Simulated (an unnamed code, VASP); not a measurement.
# One calculation of Al3Cu, two programs

Contents of INCAR:

```
SYSTEM = Al3Cu
PREC = Accurate ; ENCUT = 520
EDIFF = 1E-7 ; ISMEAR = 0
SIGMA = 0.15 ; LREAL = .FALSE.
LASPH = .TRUE. ; NELM = 80
ALGO = Fast ; ISIF = 2
LWAVE = .FALSE. ; LCHARG = .FALSE.
GGA = CA ; NBANDS = 18
```

The input KPOINTS:

```
Automatic mesh
0
G
  12 12 12
  0 0 0
```

Contents of POSCAR:

```
Al3Cu
1.0
    3.7777614565      0.0000000000      0.0000000000
    0.0000000000      3.7777614565      0.0000000000
    0.0000000000      0.0000000000      4.0138715475
Al Cu
3 1
Direct
    0.0000000000      0.5000000000      0.5000000000
    0.5000000000      0.0000000000      0.5000000000
    0.5000000000      0.5000000000      0.0000000000
    0.0000000000      0.0000000000      0.0000000000
```

Input for the unnamed code:

```yaml
crystal:
  lattice:
    - [3.7777614565, 0.0, 0.0]
    - [0.0, 3.7777614565, 0.0]
    - [0.0, 0.0, 4.0138715475]
  atoms:
    - { symbol: Al, position: [0.0, 0.5, 0.5] }
    - { symbol: Al, position: [0.5, 0.0, 0.5] }
    - { symbol: Al, position: [0.5, 0.5, 0.0] }
    - { symbol: Cu, position: [0.0, 0.0, 0.0] }
basis:
  ecutwfc: 520.0
kpoints:
  mp_grid: { grid: [12, 12, 12] }
hamiltonian:
  xc: lda
  pseudopotentials: { kind: paw, paw: { folder: soft_1 } }
scf:
  occupations: { method: gaussian, width: 0.15 }
output:
  forces: true
  stress: true
  eigenvalues: true
```

Alike in both runs: task single point; functional LDA; k mesh 12 × 12 × 12; occupations gaussian, width 0.15 eV; no spin polarisation.

|  | VASP | unnamed code |
| --- | --- | --- |
| version | VASP 6.6.1 | unnamed code |
| potentials or method | VASP PAW LDA potentials, release 64 (Al, Cu), cutoff 520 eV | scalar-relativistic, plane waves, PAW |
| valence electrons in the cell | 20 | 28 |

|  | VASP | unnamed code | unnamed code less VASP |
| --- | --- | --- | --- |
| gap on the k mesh at the Fermi level (eV) | none | none | - |
| pressure (GPa) | 0.6 | 0.2 | -0.36 |
| traceless stress, the component that is largest in VASP (GPa) | -4.85 | -4.81 | +0.038 |

LDA's correlation is that of Perdew and Zunger in VASP and of Perdew and Wang (1992) in the unnamed code. A gap of «none» marks a metal or a gap that the smearing closes. VASP's potentials hold 20 valence electrons a cell and the unnamed code's 28, so a difference there can come from the potentials and not from the codes.

Cost of the runs:

- unnamed code: 20 s of wall time on 2 threads of an Arm Neoverse N1, started by `dft run input.yaml --threads 2 --pin off --max-ram 4096MiB --backend cpu --events-out ev --progress --plain --runs-dir out`.

Each run was timed once on a host shared with other jobs, which can slow it. A run may also have computed things that aren't shown. The unnamed code was a development build.
